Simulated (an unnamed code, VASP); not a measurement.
One calculation of MgF2, two programs

File INCAR:

```
SYSTEM = MgF2
ALGO = Normal ; EDIFF = 1E-6
ENCUT = 840 ; GGA_COMPAT = .FALSE.
ISIF = 2 ; ISMEAR = -1
LASPH = .TRUE. ; LCHARG = .FALSE.
LREAL = .FALSE. ; LWAVE = .FALSE.
NBANDS = 33 ; NELM = 120
PREC = Accurate ; SIGMA = 0.1
```

File KPOINTS:

```
k-points
0
G
  7 7 10
  0 0 0
```

Contents of POSCAR:

```
MgF2
1.0
    3.8547912184      0.0000000000      0.0000000000
    0.0000000000      3.8547912184      0.0000000000
    0.0000000000      0.0000000000      2.6088001243
Mg F
2 4
Direct
    0.0000000000      0.0000000000      0.0000000000
    0.5000000000      0.5000000000      0.5000000000
    0.3005144129      0.3005144129      0.0000000000
    0.6994855871      0.6994855871      0.0000000000
    0.8005144129      0.1994855871      0.5000000000
    0.1994855871      0.8005144129      0.5000000000
```

Input for the unnamed code:

```yaml
crystal:
  lattice:
    - [3.8547912184, 0.0, 0.0]
    - [0.0, 3.8547912184, 0.0]
    - [0.0, 0.0, 2.6088001243]
  atoms:
    - { symbol: Mg, position: [0.0, 0.0, 0.0] }
    - { symbol: Mg, position: [0.5, 0.5, 0.5] }
    - { symbol: F, position: [0.3005144129, 0.3005144129, 0.0] }
    - { symbol: F, position: [0.6994855871, 0.6994855871, 0.0] }
    - { symbol: F, position: [0.8005144129, 0.1994855871, 0.5] }
    - { symbol: F, position: [0.1994855871, 0.8005144129, 0.5] }
kpoints:
  mp_grid: { grid: [7, 7, 10] }
scf:
  occupations: { method: fermi_dirac, width: 0.1 }
hamiltonian:
  xc: lda
  pseudopotentials: { kind: paw, partial_waves: polarizable }
output:
  forces: true
  stress: true
  eigenvalues: true
  write_density: true
  write_potential: true
  elf: true
  volumetric_format: npy
```

Change from the starting cell: volume scaled by 0.62, PAW files, partial_waves polarizable.

Alike in both runs: task single point; functional LDA; k mesh 7 × 7 × 10; occupations fermi-dirac, width 0.1 eV; no spin polarisation.

|  | VASP | unnamed code |
| --- | --- | --- |
| version | VASP 6.6.1 | unnamed code |
| potentials or method | VASP PAW LDA potentials, release 64 (Mg_sv, F) | PAW with the unnamed code's default frozen-core files, scalar-relativistic |
| plane-wave cutoff (eV) | 840 | 420 |
| valence electrons in the cell | 48 | 48 |

The unnamed code gave:

- gap on the k mesh at the Fermi level (eV): 11.11
- pressure (GPa): 152.3
- traceless stress, the component that is largest in VASP (GPa): 0.03
- rms of the force components (eV/Å): 0.000

Q: What did VASP give for the same quantities?

A: gap on the k mesh at the Fermi level (eV): 11.08; pressure (GPa): 156.6; traceless stress, the component that is largest in VASP (GPa): 0.40; rms of the force components (eV/Å): 0.004.

LDA's correlation is that of Perdew and Zunger in VASP and of Perdew and Wang (1992) in the unnamed code. Atom by atom the forces differ by 0.004 eV/Å (rms over components). Both programs put the cell under a high pressure, so it lies far from rest at this level.

Noted on VASP's run: the cell as given lies far from equilibrium.

How long it took:

- unnamed code: 2.8 s of wall time on 2 threads of an Arm Neoverse V1, started by `dft run input.yaml --threads 2 --pin off --max-ram 5120MiB --backend cpu --events-out ev --progress --plain --runs-dir out`.

Each time is that of a single run on a host shared with other jobs, which can slow it. A time includes anything else that the run computed. The unnamed code was a development build. These times show the scale of the cost.
